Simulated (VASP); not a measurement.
# Lu (Pm-3m) in VASP: notebook, part 2 of 2

VASP 6.6.1. Earlier steps stand in the parts before.

### 4 Electric field gradients, PBE (34.83 Å³/atom)

This run uses another cell than the first one, of 34.83 Å³/atom.

Input file INCAR:

```
PREC = Accurate
ENCUT = 520
EDIFF = 1E-8
ISMEAR = -1
SIGMA = 0.03
LREAL = F
LASPH = T
NELM = 60
ALGO = Normal
ISIF = 2
LWAVE = F
LCHARG = F
GGA = PE
LEFG = T
NBANDS = 18
```

Input file KPOINTS:

```
regular mesh
0
Gamma
  13 13 13
```

Input file POSCAR:

```
Lu
1.0
    3.2656479765      0.0000000000      0.0000000000
    0.0000000000      3.2656479765      0.0000000000
    0.0000000000      0.0000000000      3.2656479765
Lu
1
Direct
    0.0000000000      0.0000000000      0.0000000000
```

Potentials or basis: VASP PAW PBE potentials, release 64 (Lu).

Launch:

```sh
> cat potpaw_PBE.64/Lu/POTCAR > POTCAR
> mpirun -np 1 vasp_std > vasp.out
```

OUTCAR:

```text
PREC = Accurate
   ENCUT = 520
   EDIFF = 1E-8
   ISMEAR = -1
   LREAL = F
   LASPH = T
   NELM = 60
   ISIF = 2
   GGA = PE

 ion  position               nearest neighbor table
   1  0.000  0.000  0.000-

  LATTYP: Found a simple cubic cell.
 ALAT       =     3.2656479765

  Lattice vectors:

 A1 = (   3.2656479765,   0.0000000000,   0.0000000000)
 A2 = (   0.0000000000,   3.2656479765,   0.0000000000)
 A3 = (   0.0000000000,   0.0000000000,   3.2656479765)

Analysis of symmetry for initial positions (statically):
=====================================================================
 Subroutine PRICEL returns:
 Original cell was already a primitive cell.

 Routine SETGRP: Setting up the symmetry group for a
 simple cubic supercell.

 Subroutine GETGRP returns: Found 48 space group operations
 (whereof 48 operations were pure point group operations)
 out of a pool of 48 trial point group operations.

The static configuration has the point symmetry O_h .

Analysis of symmetry for dynamics (positions and initial velocities):
=====================================================================
 Subroutine PRICEL returns:
 Original cell was already a primitive cell.

 Routine SETGRP: Setting up the symmetry group for a
 simple cubic supercell.

 Subroutine GETGRP returns: Found 48 space group operations
 (whereof 48 operations were pure point group operations)
 out of a pool of 48 trial point group operations.

The dynamic configuration has the point symmetry O_h .

 Subroutine INISYM returns: Found 48 space group operations
 (whereof 48 operations are pure point group operations),
 and found     1 'primitive' translations

----------------------------------------------------------------------------------------

                                     Primitive cell

  volume of cell :      34.8264

  direct lattice vectors                    reciprocal lattice vectors
     3.265647976  0.000000000  0.000000000     0.306217941  0.000000000  0.000000000
     0.000000000  3.265647976  0.000000000     0.000000000  0.306217941  0.000000000
     0.000000000  0.000000000  3.265647976     0.000000000  0.000000000  0.306217941

  length of vectors
     3.265647976  3.265647976  3.265647976     0.306217941  0.306217941  0.306217941

  position of ions in fractional coordinates (direct lattice)
     0.000000000  0.000000000  0.000000000

  ion indices of the primitive-cell ions
   primitive index   ion index
                 1           1

----------------------------------------------------------------------------------------

 KPOINTS: regular mesh

Automatic generation of k-mesh.
 Grid dimensions read from file:
 generate k-points for:   13   13   13

 Generating k-lattice:

  Cartesian coordinates                     Fractional coordinates (reciprocal lattice)
[... 60 lines left out ...]
   EDIFF  = 0.1E-07   stopping-criterion for ELM
   LREAL  =      F    real-space projection
   EDIFFG = 0.1E-06   stopping-criterion for IOM
   NSW    =      0    number of steps for IOM
   IBRION =     -1    ionic relax: 0-MD 1-quasi-New 2-CG
   NFREE  =      0    steps in history (QN), initial steepest desc. (CG)
   ISIF   =      2    stress and relaxation
   ISYM   =      2    0-nonsym 1-usesym 2-fastsym
   POTIM  = 0.5000    time-step for ionic-motion
   TEBEG  =    0.0;   TEEND  =   0.0 temperature during run
   PSTRESS=    0.0 pullay stress
   NELECT =      25.0000    total number of electrons
   NUPDOWN=      -1.0000    fix difference up-down
   EMIN   =  10.00;   EMAX   =-10.00  energy-range for DOS
   EFERMI =   0.00;   METHOD = LEGACY
   ISMEAR =    -1;   SIGMA  =   0.03  broadening in eV -4-tet -1-fermi 0-gaus
   EFERMI_NEDOS =   21; number of points for ismear=-14 and -15
   IALGO  =     38    algorithm
   IMIX   =      4    mixing-type and parameters
     AMIX     =   0.40;   BMIX     =  1.00
     AMIX_MAG =   1.60;   BMIX_MAG =  1.00
  volume/ion in A,a.u.               =      34.83       235.02
  Fermi-wavevector in a.u.,A,eV,Ry     =   1.465836  2.770029 29.234512  2.148676
  Thomas-Fermi vector in A             =   2.581646
   LORBIT       =      0    0 simple, 1 ext, 2 COOP (PROOUT), +10 PAW based schemes
   GGA     = PE    functional components
   LHFCALC =     F    Hartree Fock is set to
   AEXX    =    0.0000 exact exchange contribution
   IVDW    =     0    specifies the selected vdW correction
   LEPSILON=     F    determine dielectric tensor
   LRPA    =     F    only Hartree local field effects (RPA)
 non-spin polarized calculation
  energy-cutoff  :      520.00
  volume of cell :       34.83
 maximum number of plane-waves:       951
   NGX = 13   NGY = 13   NGZ = 13

 number of electron      25.0000023 magnetization

 Free energy of the ion-electron system (eV)
  ---------------------------------------------------
  ext. energy  EPLUGINS =         0.00000000
  ---------------------------------------------------
  free energy    TOTEN  =        -3.65960361 eV

  energy without entropy =       -3.65253001  energy(sigma->0) =       -3.65606681

 E-fermi :   1.5270     XC(G=0):  -9.7988

 val. band max:        1.5247054013   @ k =   0.3077   0.3077   0.0769
 cond. band min:       1.5321320365   @ k =   0.3846   0.1538   0.1538
 fundamental gap:      0.0074266353
 Fermi energy:         1.5270337813

 k-point     1 :       0.0000    0.0000    0.0000
  band No.  band energies     occupation
      1     -55.3281      2.00000
      2     -25.7668      2.00000
      3     -25.7668      2.00000
      4     -25.7668      2.00000
      5      -4.0193      2.00000
      6      -4.0193      2.00000
[... 481 lines left out ...]
      5      -4.0525      2.00000
      6      -4.0408      2.00000
[... 10 lines left out ...]
     17       5.7103      0.00000
     18       9.2497      0.00000

 [... further k-points ...]

------------------------ aborting loop because EDIFF is reached ----------------------------------------

  FORCE on cell =-STRESS in cart. coord.  units (eV):
  Direction    XX          YY          ZZ          XY          YZ          ZX
  --------------------------------------------------------------------------------------
  -------------------------------------------------------------------------------------
  Total       -0.3324678     -0.3324678     -0.3324678     -0.0000000      0.0000000     -0.0000000
  in kB      -15.2950929    -15.2950929    -15.2950929     -0.0000000      0.0000000     -0.0000000
  external PRESSURE =     -15.2950929 kB  Pullay stress =       0.0000000 kB

 VOLUME and BASIS-vectors are now :
 -----------------------------------------------------------------------------
  energy-cutoff  :      520.00
  volume of cell :       34.83
      direct lattice vectors                 reciprocal lattice vectors
     3.265647976  0.000000000  0.000000000     0.306217941  0.000000000  0.000000000
     0.000000000  3.265647976  0.000000000     0.000000000  0.306217941  0.000000000
     0.000000000  0.000000000  3.265647976     0.000000000  0.000000000  0.306217941

 POSITION                                       TOTAL-FORCE (eV/Angst)
 -----------------------------------------------------------------------------------
      0.00000      0.00000      0.00000         0.000000      0.000000      0.000000
 -----------------------------------------------------------------------------------
    total drift:                                0.000000     -0.000000      0.000000

  FREE ENERGIE OF THE ION-ELECTRON SYSTEM (eV)
  ---------------------------------------------------
  free  energy   TOTEN  =        -3.6596036102 eV

  energy  without entropy=       -3.6525300131  energy(sigma->0) =       -3.65606681

 Electric field gradients (V/A^2)
---------------------------------------------------------------------
 ion       V_xx      V_yy      V_zz      V_xy      V_xz      V_yz
---------------------------------------------------------------------
   1       0.000     0.000    -0.000    -0.000    -0.000     0.000
---------------------------------------------------------------------

 Electric field gradients after diagonalization (V/A^2)
 (convention: |V_zz| > |V_xx| > |V_yy|)
----------------------------------------------------------------------
 ion       V_xx      V_yy      V_zz     asymmetry (V_yy - V_xx)/ V_zz
----------------------------------------------------------------------
   1       0.000     0.000    -0.000       0.039
----------------------------------------------------------------------

           NMR quadrupolar parameters

 Cq : quadrupolar parameter    Cq=e*Q*V_zz/h
 eta: asymmetry parameters     (V_yy - V_xx)/ V_zz
 Q  : nuclear electric quadrupole moment in mb (millibarn)
----------------------------------------------------------------------
 ion       Cq(MHz)       eta       Q (mb)
----------------------------------------------------------------------
   1      -0.000       0.039       1.000
----------------------------------------------------------------------
```

Run time: 18 s. Hardware: 1 thread of Intel Xeon 8481C, shared host; peak memory 0.18 GiB.

Results:

- Free energy: -3.6596 eV
- Pressure: -1.5 GPa
- Band gap on the k mesh: zero (an odd number of electrons rules out a gap without spin polarisation)
- Largest electric field gradient by atom: under 0.05 V/Å² on every atom

Caveat: spin-orbit coupling is left out, which moves the levels of the heavy elements.

### 5 Electric field gradients, PBE, non-collinear spin, zero start, spin-orbit coupling

This run uses another cell than the first one, of 32.86 Å³/atom.

Input file INCAR:

```
PREC     = Accurate       # precision mode
ENCUT    = 520            # plane-wave cutoff, eV
EDIFF    = 1E-8           # SCF threshold, eV
ISMEAR   = -1             # smearing method
SIGMA    = 0.03           # smearing width, eV
LREAL    = F              # projectors in reciprocal space
LASPH    = T              # aspherical terms in the spheres
NELM     = 150            # most SCF steps
ALGO     = Normal         # electronic algorithm
ISIF     = 2              # what is computed and relaxed
LWAVE    = F              # write WAVECAR
LCHARG   = F              # write CHGCAR
MAGMOM   = 0 0 0          # initial moments
LORBIT   = 11             # projections on sites
LSORBIT  = T              # spin-orbit coupling
GGA_COMPAT= F            
LORBMOM  = T            
GGA      = PE             # functional
LEFG     = T            
NBANDS   = 36             # bands
```

Input file KPOINTS:

```
Automatic mesh
0
Gamma
  13 13 13
```

Input file POSCAR:

```
Lu
1.0
    3.2028314110      0.0000000000      0.0000000000
    0.0000000000      3.2028314110      0.0000000000
    0.0000000000      0.0000000000      3.2028314110
Lu
1
Direct
    0.0000000000      0.0000000000      0.0000000000
```

Potentials or basis: VASP PAW PBE potentials, release 64 (Lu).

Launch:

```sh
> cat potpaw_PBE.64/Lu/POTCAR > POTCAR
> mpirun -np 1 vasp_ncl > vasp.out
```

OUTCAR:

```text
PREC = Accurate
   ENCUT = 520
   EDIFF = 1E-8
   ISMEAR = -1
   LREAL = F
   LASPH = T
   NELM = 150
   ISIF = 2
   LORBIT = 11
   LSORBIT = T
   GGA = PE

 ion  position               nearest neighbor table
   1  0.000  0.000  0.000-

  LATTYP: Found a simple cubic cell.
 ALAT       =     3.2028314110

  Lattice vectors:

 A1 = (   3.2028314110,   0.0000000000,   0.0000000000)
 A2 = (   0.0000000000,   3.2028314110,   0.0000000000)
 A3 = (   0.0000000000,   0.0000000000,   3.2028314110)

Analysis of symmetry for initial positions (statically):
=====================================================================
 Subroutine PRICEL returns:
 Original cell was already a primitive cell.

 Routine SETGRP: Setting up the symmetry group for a
 simple cubic supercell.

[... 1211 lines left out ...]
     0.0000000    -0.2307901    -0.2307901
    -0.2307901     0.0000000    -0.2307901
    -0.2307901    -0.2307901     0.0000000
 l=   2
     0.0000000    -0.0010433     0.0000000    -0.0010433    -0.0022913
    -0.0010433     0.0000000    -0.0017185    -0.0010433    -0.0005728
     0.0000000    -0.0017185     0.0000000    -0.0017185     0.0000000
    -0.0010433    -0.0010433    -0.0017185     0.0000000    -0.0005728
    -0.0022913    -0.0005728     0.0000000    -0.0005728     0.0000000
 l=   3
     0.0000000    -0.0005717     0.0000000     0.0000000     0.0000000    -0.0006263    -0.0038288
    -0.0005717     0.0000000    -0.0009529     0.0000000    -0.0009529    -0.0015246    -0.0005717
     0.0000000    -0.0009529     0.0000000    -0.0025565    -0.0004070    -0.0010530     0.0000000
     0.0000000     0.0000000    -0.0025565     0.0000000    -0.0025565     0.0000000     0.0000000
     0.0000000    -0.0009529    -0.0004070    -0.0025565     0.0000000    -0.0010530     0.0000000
    -0.0006263    -0.0015246    -0.0010530     0.0000000    -0.0010530     0.0000000    -0.0006263
    -0.0038288    -0.0005717     0.0000000     0.0000000     0.0000000    -0.0006263     0.0000000

 total charge

# of ion       s       p       d       f       tot
--------------------------------------------------
    1        2.400   6.027   0.781  13.954  23.162

 magnetization (x)

# of ion       s       p       d       f       tot
--------------------------------------------------
    1        0.000   0.000  -0.000   0.000   0.000

 magnetization (y)

# of ion       s       p       d       f       tot
--------------------------------------------------
    1        0.000   0.000  -0.000   0.000   0.000

 magnetization (z)

# of ion       s       p       d       f       tot
--------------------------------------------------
    1       -0.000   0.000  -0.000   0.000  -0.000
```

OSZICAR:

```text
N       E                     dE             d eps       ncg     rms          rms(c)
DAV:   1     0.143962262249E+03    0.14396E+03   -0.92310E+03  8684   0.465E+03
DAV:   2     0.143314944895E+02   -0.12963E+03   -0.12194E+03  6584   0.595E+02
DAV:   3    -0.272301456911E+01   -0.17055E+02   -0.16529E+02  7152   0.130E+02
DAV:   4    -0.444455171054E+01   -0.17215E+01   -0.16497E+01  9272   0.295E+01
DAV:   5    -0.449697595104E+01   -0.52424E-01   -0.52256E-01  8136   0.492E+00    0.301E+00
DAV:   6    -0.441400528950E+01    0.82971E-01   -0.21399E-01  9344   0.682E+00    0.132E+00
DAV:   7    -0.439439222329E+01    0.19613E-01   -0.45579E-02  8836   0.156E+00    0.286E-01
DAV:   8    -0.439319084425E+01    0.12014E-02   -0.52899E-03  8980   0.786E-01    0.161E-01
DAV:   9    -0.439328509474E+01   -0.94250E-04   -0.21427E-04  8740   0.122E-01    0.698E-02
DAV:  10    -0.439342627991E+01   -0.14119E-03   -0.29703E-04  8692   0.154E-01    0.196E-02
DAV:  11    -0.439343146973E+01   -0.51898E-05   -0.21453E-05  7824   0.361E-02    0.308E-03
DAV:  12    -0.439343137841E+01    0.91318E-07   -0.35476E-06  8384   0.912E-03    0.401E-03
DAV:  13    -0.439343119612E+01    0.18229E-06   -0.33558E-07  8588   0.693E-03    0.185E-03
DAV:  14    -0.439343112107E+01    0.75045E-07   -0.25085E-08  6924   0.193E-03    0.117E-03
DAV:  15    -0.439343102295E+01    0.98120E-07   -0.15191E-08  5256   0.150E-03    0.241E-04
DAV:  16    -0.439343099899E+01    0.23966E-07   -0.12057E-09  3600   0.381E-04    0.106E-05
DAV:  17    -0.439343099881E+01    0.17735E-09   -0.28630E-10  3416   0.210E-04
   1 F= -.43934310E+01 E0= -.43900721E+01  d E =-.671785E-02  mag=    -0.0000    -0.0000     0.0000
```

stdout:

```text
POSCAR found type information on POSCAR Lu
 POSCAR found :  1 types and       1 ions
 scaLAPACK will be used
 LDA part: xc-table for (Slater+PW92), standard interpolation
 POSCAR, INCAR and KPOINTS ok, starting setup
 FFT: planning ... GRIDC
 FFT: planning ... GRID_SOFT
 FFT: planning ... GRID
 WAVECAR not read
 entering main loop
ion   1
```

Run time: 7 min. Hardware: 1 thread of Oxide Virtual Turin-like, shared host; peak memory 0.27 GiB.

Results:

```
Free energy                                           : -4.3934 eV
Pressure                                              : -0.1 GPa
Net moment                                            : 0.00 μB per cell
Largest electric field gradient by atom               : under 0.05 V/Å² on every atom
Valence electrons inside the program's atomic spheres : Lu 23.16
```

Moments on the atoms (μB; x, y, z):
```
Lu  0.00 0.00 0.00
```

### 6 The runs side by side

| spin | cell | gap on the mesh (eV) | pressure (GPa) |
| --- | --- | --- | --- |
| off | a = 3.235 Å, 1 atom | none | -0.8 |
| off | a = 3.138 Å, 1 atom | none | 2.1 |
| off | a = 3.266 Å, 1 atom | none | -1.5 |
| non-collinear, zero start, SOC | a = 3.203 Å, 1 atom | - | -0.1 |

Alike in all rows: task electric field gradients; level PBE; potentials or basis VASP PAW PBE potentials, release 64 (Lu); k mesh 13 × 13 × 13; cutoff (eV) 520; smearing fermi-dirac 0.03 eV.

Caveats: spin-orbit coupling is left out, which moves the levels of the heavy elements (at least some runs).

Total energies depend on the potentials used, so only differences within one code and one set of settings carry meaning.

The gap in the log of VASP goes by the Fermi energy; the results here count the filled bands.